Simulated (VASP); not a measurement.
# LiSiC4N4 (P1) in VASP: further runs

LiSiC4N4 is run at these levels: PBE; tasks: single point.

Program: VASP 6.6.1. These are calculated values, not measurements. Logs are shortened: lines on timing, memory, paths and dates and some standing lists are left out, and cuts for length are marked.

### Step 1. The cell of the first run

The typed cell holds 10 atoms: a = 5.710 Å, b = 5.710 Å, c = 5.710 Å, α = 90.00°, β = 90.00°, γ = 90.00°.

### Step 2. Single point, PBE

The input, INCAR:

```
SYSTEM = LiSiC4N4
PREC     = Accurate       ! precision mode
ENCUT    = 650            ! plane-wave cutoff, eV
EDIFF    = 1E-6           ! SCF threshold, eV
ISMEAR   = -1             ! smearing method
SIGMA    = 0.1            ! smearing width, eV
LREAL    = .False.        ! projectors in reciprocal space
LASPH    = .True.         ! aspherical terms in the spheres
NELM     = 120            ! most SCF steps
ALGO     = Normal         ! electronic algorithm
ISIF     = 2              ! what is computed and relaxed
LWAVE    = .False.        ! write WAVECAR
LCHARG   = .False.        ! write CHGCAR
GGA      = PE             ! functional
NBANDS   = 32             ! bands
GGA_COMPAT= .False.
```

The input, KPOINTS:

```
regular mesh
0
Gamma
  3 3 3
  0 0 0
```

The input, POSCAR:

```
LiSiC4N4
1.0
    5.7102790000      0.0000000000      0.0000000000
    0.0000000000      5.7102790000      0.0000000000
    0.0000000000      0.0000000000      5.7102790000
Li Si C N
1 1 4 4
Direct
    0.4935261482      0.4706323456      0.4836050918
    0.0082221902      0.0114159045      0.0084628089
    0.8496288885      0.2176116088      0.1723742395
    0.1897572781      0.1745235215      0.8294598215
    0.1867197732      0.8199208830      0.1737459763
    0.8210611075      0.8066947342      0.8063649780
    0.7027351903      0.2905008669      0.3125943583
    0.2856890180      0.2833267867      0.6787440684
    0.2839810454      0.6977624036      0.3153556945
    0.6738704011      0.7039922217      0.6999426823
```

Potentials or basis: VASP PAW PBE potentials, release 64 (Li_sv, Si, C, N).

Started as:

```console
$ cat potpaw_PBE.64/Li_sv/POTCAR potpaw_PBE.64/Si/POTCAR potpaw_PBE.64/C/POTCAR potpaw_PBE.64/N/POTCAR > POTCAR
$ mpirun -np 1 vasp_std > vasp.out
```

OUTCAR:

```text
SYSTEM = LiSiC4N4
   PREC = Accurate
   ENCUT = 650
   EDIFF = 1E-6
   ISMEAR = -1
   LREAL = .False.
   LASPH = .True.
   NELM = 120
   ISIF = 2
   GGA = PE

 ion  position               nearest neighbor table
   1  0.494  0.471  0.484-   7 1.85   8 1.95   9 2.01  10 2.09
   2  0.008  0.011  0.008-   4 1.73   3 1.76   5 1.77   6 1.96
   3  0.850  0.218  0.172-   7 1.23   2 1.76
   4  0.190  0.175  0.829-   8 1.19   2 1.73
   5  0.187  0.820  0.174-   9 1.20   2 1.77
   6  0.821  0.807  0.806-  10 1.19   2 1.96
   7  0.703  0.291  0.313-   3 1.23   1 1.85
   8  0.286  0.283  0.679-   4 1.19   1 1.95
   9  0.284  0.698  0.315-   5 1.20   1 2.01
  10  0.674  0.704  0.700-   6 1.19   1 2.09

  LATTYP: Found a simple cubic cell.
 ALAT       =     5.7102790000

  Lattice vectors:

 A1 = (   5.7102790000,   0.0000000000,   0.0000000000)
 A2 = (   0.0000000000,   5.7102790000,   0.0000000000)
 A3 = (   0.0000000000,   0.0000000000,   5.7102790000)

Analysis of symmetry for initial positions (statically):
=====================================================================
 Subroutine PRICEL returns:
 Original cell was already a primitive cell.

 Routine SETGRP: Setting up the symmetry group for a
 simple cubic supercell.

 Subroutine GETGRP returns: Found  1 space group operations
 (whereof  1 operations were pure point group operations)
 out of a pool of 48 trial point group operations.

The static configuration has the point symmetry C_1 .

Analysis of symmetry for dynamics (positions and initial velocities):
=====================================================================
 Subroutine PRICEL returns:
 Original cell was already a primitive cell.

 Routine SETGRP: Setting up the symmetry group for a
 simple cubic supercell.

 Subroutine GETGRP returns: Found  1 space group operations
 (whereof  1 operations were pure point group operations)
 out of a pool of 48 trial point group operations.

The dynamic configuration has the point symmetry C_1 .

 Subroutine INISYM returns: Found  1 space group operations
 (whereof  1 operations are pure point group operations),
 and found     1 'primitive' translations

----------------------------------------------------------------------------------------

[... 101 lines left out ...]
   IBRION =     -1    ionic relax: 0-MD 1-quasi-New 2-CG
   NFREE  =      0    steps in history (QN), initial steepest desc. (CG)
   ISIF   =      2    stress and relaxation
   ISYM   =      2    0-nonsym 1-usesym 2-fastsym
   POTIM  = 0.5000    time-step for ionic-motion
   TEBEG  =    0.0;   TEEND  =   0.0 temperature during run
   PSTRESS=    0.0 pullay stress
   NELECT =      43.0000    total number of electrons
   NUPDOWN=      -1.0000    fix difference up-down
   EMIN   =  10.00;   EMAX   =-10.00  energy-range for DOS
   EFERMI =   0.00;   METHOD = LEGACY
   ISMEAR =    -1;   SIGMA  =   0.10  broadening in eV -4-tet -1-fermi 0-gaus
   EFERMI_NEDOS =   21; number of points for ismear=-14 and -15
   IALGO  =     38    algorithm
   IMIX   =      4    mixing-type and parameters
     AMIX     =   0.40;   BMIX     =  1.00
     AMIX_MAG =   1.60;   BMIX_MAG =  1.00
  volume/ion in A,a.u.               =      18.62       125.65
  Fermi-wavevector in a.u.,A,eV,Ry     =   1.004401  1.898042 13.725839  1.008821
  Thomas-Fermi vector in A             =   2.137014
   LORBIT       =      0    0 simple, 1 ext, 2 COOP (PROOUT), +10 PAW based schemes
   GGA     = PE    functional components
   LHFCALC =     F    Hartree Fock is set to
   AEXX    =    0.0000 exact exchange contribution
   IVDW    =     0    specifies the selected vdW correction
   LEPSILON=     F    determine dielectric tensor
   LRPA    =     F    only Hartree local field effects (RPA)
 non-spin polarized calculation
  energy-cutoff  :      650.00
  volume of cell :      186.20
 maximum number of plane-waves:      7025
   NGX = 23   NGY = 23   NGZ = 23

 number of electron      43.0000003 magnetization

 Free energy of the ion-electron system (eV)
  ---------------------------------------------------
  ext. energy  EPLUGINS =         0.00000000
  ---------------------------------------------------
  free energy    TOTEN  =       -74.21582965 eV

  energy without entropy =      -74.03681587  energy(sigma->0) =      -74.12632276

 E-fermi :   0.9848     XC(G=0):  -7.1150

 val. band max:        0.9770989691   @ k =   0.0000   0.0000   0.3333
 cond. band min:       0.9967524940   @ k =   0.0000   0.3333   0.3333
 fundamental gap:      0.0196535249
 Fermi energy:         0.9848494531

 k-point     1 :       0.0000    0.0000    0.0000
  band No.  band energies     occupation
      1     -44.0005      2.00000
      2     -18.3444      2.00000
      3     -18.1699      2.00000
      4     -18.0712      2.00000
      5     -17.7432      2.00000
      6     -12.6637      2.00000
[... 479 lines left out ...]
     31       6.6177      0.00000
     32       7.1342      0.00000

------------------------ aborting loop because EDIFF is reached ----------------------------------------

  FORCE on cell =-STRESS in cart. coord.  units (eV):
  Direction    XX          YY          ZZ          XY          YZ          ZX
  --------------------------------------------------------------------------------------
  -------------------------------------------------------------------------------------
  Total       -1.5951831      0.3155243     -2.3869769     -0.5379412     -1.5721887     -1.8583880
  in kB      -13.7261629      2.7150101    -20.5393557     -4.6288536    -13.5283017    -15.9909764
  external PRESSURE =     -10.5168362 kB  Pullay stress =       0.0000000 kB

 VOLUME and BASIS-vectors are now :
 -----------------------------------------------------------------------------
  energy-cutoff  :      650.00
  volume of cell :      186.20
      direct lattice vectors                 reciprocal lattice vectors
     5.710279000  0.000000000  0.000000000     0.175122792  0.000000000  0.000000000
     0.000000000  5.710279000  0.000000000     0.000000000  0.175122792  0.000000000
     0.000000000  0.000000000  5.710279000     0.000000000  0.000000000  0.175122792

 POSITION                                       TOTAL-FORCE (eV/Angst)
 -----------------------------------------------------------------------------------
      2.81817      2.68744      2.76152        -0.306132      0.601111      0.410878
      0.04695      0.06519      0.04832        -1.574144     -1.567820     -0.781744
      4.85162      1.24262      0.98430        -3.725084      1.808069      3.845430
      1.08357      0.99658      4.73645         2.275140      2.597437     -3.568822
      1.06622      4.68198      0.99214         1.816231     -2.671441      3.075555
      4.68849      4.60645      4.60457        -1.162002     -0.705261     -0.523492
      4.01281      1.65884      1.78500         3.289894     -1.505898     -3.271057
      1.63136      1.61788      3.87582        -0.975550     -1.371730      2.005742
      1.62161      3.98442      1.80077        -1.295745      1.757752     -2.299953
      3.84799      4.01999      3.99687         1.657392      1.057782      1.107463
 -----------------------------------------------------------------------------------
    total drift:                                0.000242     -0.000184     -0.000330

  FREE ENERGIE OF THE ION-ELECTRON SYSTEM (eV)
  ---------------------------------------------------
  free  energy   TOTEN  =       -74.2158296504 eV

  energy  without entropy=      -74.0368158665  energy(sigma->0) =      -74.12632276
```

Wall time 1.7 min (1 thread of Intel Xeon 8481C, shared host); peak memory 0.37 GiB.

What came out:

| Item | Value |
| --- | --- |
| Free energy | -74.2158 eV |
| Pressure | -1.1 GPa |
| Largest force | 5.651 eV/Å |
| Band gap on the k mesh | zero (an odd number of electrons rules out a gap without spin polarisation) |

Forces in eV/Å, atoms in the order of the input:
```
Li  -0.306  0.601  0.411
Si  -1.574 -1.568 -0.782
C   -3.725  1.808  3.845
C    2.275  2.597 -3.569
C    1.816 -2.671  3.076
C   -1.162 -0.705 -0.523
N    3.290 -1.506 -3.271
N   -0.976 -1.372  2.006
N   -1.296  1.758 -2.300
N    1.657  1.058  1.107
```

Levels at points of the mesh, in eV from the Fermi level:
```csv
k point,band 19,band 20,band 21,band 22,band 23,band 24
"(0.00, 0.00, 0.00)",-5.04,-4.97,-4.91,-0.21,-0.10,0.61
```

Caveat: the k points lie up to 0.37 Å⁻¹ apart, too coarse for converged energies and pressures of a metal; an odd number of electrons without spin polarisation forces a metal; a magnetic or distorted state may lie lower.

### Step 3. Single point, PBE

The input, INCAR:

```
SYSTEM = LiSiC4N4
PREC = Accurate ; ENCUT = 650
EDIFF = 1E-6 ; ISMEAR = -1
SIGMA = 0.1 ; LREAL = .False.
LASPH = .True. ; NELM = 120
ALGO = Normal ; ISIF = 2
LWAVE = .False. ; LCHARG = .False.
GGA = PE ; NBANDS = 32
GGA_COMPAT = .False.
```

KPOINTS is that of step 2.

The input, POSCAR:

```
LiSiC4N4
1.0
    5.7102790000      0.0000000000      0.0000000000
    0.0000000000      5.7102790000      0.0000000000
    0.0000000000      0.0000000000      5.7102790000
Li Si C N
1 1 4 4
Direct
    0.4798865344      0.4665759764      0.4800161253
    0.0030448600      0.0089268843      0.0103094787
    0.8559779653      0.2772473989      0.1997070546
    0.2222143612      0.1953091959      0.8045498302
    0.2100168836      0.7959455221      0.1955464873
    0.8078433646      0.7773954653      0.7806175495
    0.6941618790      0.2980008507      0.3342987269
    0.2972500993      0.2878347976      0.6348595226
    0.2883965915      0.6753836371      0.3458137510
    0.6416865095      0.6980853300      0.6910473201
```

Potentials or basis: VASP PAW PBE potentials, release 64 (Li_sv, Si, C, N).

Started as:

```console
$ cat potpaw_PBE.64/Li_sv/POTCAR potpaw_PBE.64/Si/POTCAR potpaw_PBE.64/C/POTCAR potpaw_PBE.64/N/POTCAR > POTCAR
$ mpirun -np 1 vasp_std > vasp.out
```

OUTCAR:

```text
SYSTEM = LiSiC4N4
   PREC = Accurate
   ENCUT = 650
   EDIFF = 1E-6
   ISMEAR = -1
   LREAL = .False.
   LASPH = .True.
   NELM = 120
   ISIF = 2
   GGA = PE

 ion  position               nearest neighbor table
   1  0.480  0.467  0.480-   8 1.71   7 1.77   9 1.79  10 2.01
   2  0.003  0.009  0.010-   5 2.00   4 2.02   3 2.05   6 2.17
   3  0.856  0.277  0.200-   7 1.21   2 2.05
   4  0.222  0.195  0.805-   8 1.18   2 2.02
   5  0.210  0.796  0.196-   9 1.19   2 2.00
   6  0.808  0.777  0.781-  10 1.17   2 2.17
   7  0.694  0.298  0.334-   3 1.21   1 1.77
   8  0.297  0.288  0.635-   4 1.18   1 1.71
   9  0.288  0.675  0.346-   5 1.19   1 1.79
  10  0.642  0.698  0.691-   6 1.17   1 2.01

  LATTYP: Found a simple cubic cell.
 ALAT       =     5.7102790000

  Lattice vectors:

 A1 = (   5.7102790000,   0.0000000000,   0.0000000000)
 A2 = (   0.0000000000,   5.7102790000,   0.0000000000)
 A3 = (   0.0000000000,   0.0000000000,   5.7102790000)

Analysis of symmetry for initial positions (statically):
[... 183 lines left out ...]

 k-point     1 :       0.0000    0.0000    0.0000
  band No.  band energies     occupation
      1     -43.2891      2.00000
      2     -18.4283      2.00000
      3     -18.3063      2.00000
      4     -17.9736      2.00000
      5     -17.7623      2.00000
      6     -11.0828      2.00000
[... 479 lines left out ...]
     31       5.5941      0.00000
     32       6.5221      0.00000

------------------------ aborting loop because EDIFF is reached ----------------------------------------

  FORCE on cell =-STRESS in cart. coord.  units (eV):
  Direction    XX          YY          ZZ          XY          YZ          ZX
  --------------------------------------------------------------------------------------
  -------------------------------------------------------------------------------------
  Total       -2.1348934     -2.8033754     -4.6059078     -0.5106580      0.8831541     -0.2916308
  in kB      -18.3702388    -24.1223636    -39.6327161     -4.3940876      7.5993261     -2.5094121
  external PRESSURE =     -27.3751062 kB  Pullay stress =       0.0000000 kB

 VOLUME and BASIS-vectors are now :
 -----------------------------------------------------------------------------
  energy-cutoff  :      650.00
  volume of cell :      186.20
      direct lattice vectors                 reciprocal lattice vectors
     5.710279000  0.000000000  0.000000000     0.175122792  0.000000000  0.000000000
     0.000000000  5.710279000  0.000000000     0.000000000  0.175122792  0.000000000
     0.000000000  0.000000000  5.710279000     0.000000000  0.000000000  0.175122792

 POSITION                                       TOTAL-FORCE (eV/Angst)
 -----------------------------------------------------------------------------------
      2.74029      2.66428      2.74103         0.841038      1.230870      0.261383
      0.01739      0.05097      0.05887         0.406790      0.004559     -0.565350
      4.88787      1.58316      1.14038        -1.221778     -1.050244      1.297227
      1.26891      1.11527      4.59420        -0.885905     -0.721736     -0.714247
      1.19926      4.54507      1.11662        -0.316906      0.209267      0.565388
      4.61301      4.43915      4.45754         1.555585      1.169736      1.056155
      3.96386      1.70167      1.90894         2.987133     -0.636801     -2.619847
      1.69738      1.64362      3.62522        -1.827469     -2.151014      3.188848
      1.64683      3.85663      1.97469        -1.524911      2.068193     -2.592528
      3.66421      3.98626      3.94607        -0.013576     -0.122830      0.122972
 -----------------------------------------------------------------------------------
    total drift:                                0.000068     -0.000406      0.000596

  FREE ENERGIE OF THE ION-ELECTRON SYSTEM (eV)
  ---------------------------------------------------
  free  energy   TOTEN  =       -72.9031105284 eV

  energy  without entropy=      -72.7810065102  energy(sigma->0) =      -72.84205852
```

OSZICAR:

```text
N       E                     dE             d eps       ncg     rms          rms(c)
DAV:   1     0.279173094197E+03    0.27917E+03   -0.21209E+04   896   0.137E+03
DAV:   2    -0.462951076930E+02   -0.32547E+03   -0.31289E+03  1128   0.298E+02
DAV:   3    -0.811753585464E+02   -0.34880E+02   -0.34480E+02  1336   0.970E+01
DAV:   4    -0.825413205133E+02   -0.13660E+01   -0.13605E+01  1360   0.173E+01
DAV:   5    -0.826029161987E+02   -0.61596E-01   -0.61590E-01  1232   0.281E+00    0.176E+01
DAV:   6    -0.742958558586E+02    0.83071E+01   -0.23646E+01  1120   0.316E+01    0.103E+01
DAV:   7    -0.732099883341E+02    0.10859E+01   -0.32722E+00  1040   0.118E+01    0.531E+00
DAV:   8    -0.729216007391E+02    0.28839E+00   -0.14213E+00  1168   0.578E+00    0.188E+00
DAV:   9    -0.729015929551E+02    0.20008E-01   -0.11227E-01  1104   0.199E+00    0.855E-01
DAV:  10    -0.729013504521E+02    0.24250E-03   -0.28770E-02  1352   0.103E+00    0.213E-01
DAV:  11    -0.729023520110E+02   -0.10016E-02   -0.39373E-03  1200   0.347E-01    0.138E-01
DAV:  12    -0.729029442738E+02   -0.59226E-03   -0.63774E-04  1272   0.148E-01    0.548E-02
DAV:  13    -0.729030927999E+02   -0.14853E-03   -0.14688E-04  1152   0.818E-02    0.147E-02
DAV:  14    -0.729031076962E+02   -0.14896E-04   -0.22245E-05  1216   0.276E-02    0.656E-03
DAV:  15    -0.729031098959E+02   -0.21997E-05   -0.20440E-06   888   0.925E-03    0.327E-03
DAV:  16    -0.729031105284E+02   -0.63254E-06   -0.74535E-07   808   0.640E-03
   1 F= -.72903111E+02 E0= -.72842059E+02  d E =-.122104E+00
```

Wall time 1.8 min (1 thread of Intel Xeon 8481C, shared host); peak memory 0.38 GiB.

Results:

- Free energy: -72.9031 eV
- Pressure: -2.7 GPa
- Largest force: 4.259 eV/Å
- Band gap on the k mesh: zero (an odd number of electrons rules out a gap without spin polarisation)

Forces on the atoms (eV/Å):
```
Li   0.841  1.231  0.261
Si   0.407  0.005 -0.565
C   -1.222 -1.050  1.297
C   -0.886 -0.722 -0.714
C   -0.317  0.209  0.565
C    1.556  1.170  1.056
N    2.987 -0.637 -2.620
N   -1.827 -2.151  3.189
N   -1.525  2.068 -2.593
N   -0.014 -0.123  0.123
```

Stress tensor (GPa, compression positive):
```
-1.84 -0.44 -0.25
-0.44 -2.41  0.76
-0.25  0.76 -3.96
```

Caveat: the k points lie up to 0.37 Å⁻¹ apart, too coarse for converged energies and pressures of a metal; an odd number of electrons without spin polarisation forces a metal; a magnetic or distorted state may lie lower.

(Part 1 of 2 ends here.)

The gap in the log of VASP goes by the Fermi energy; the results here count the filled bands.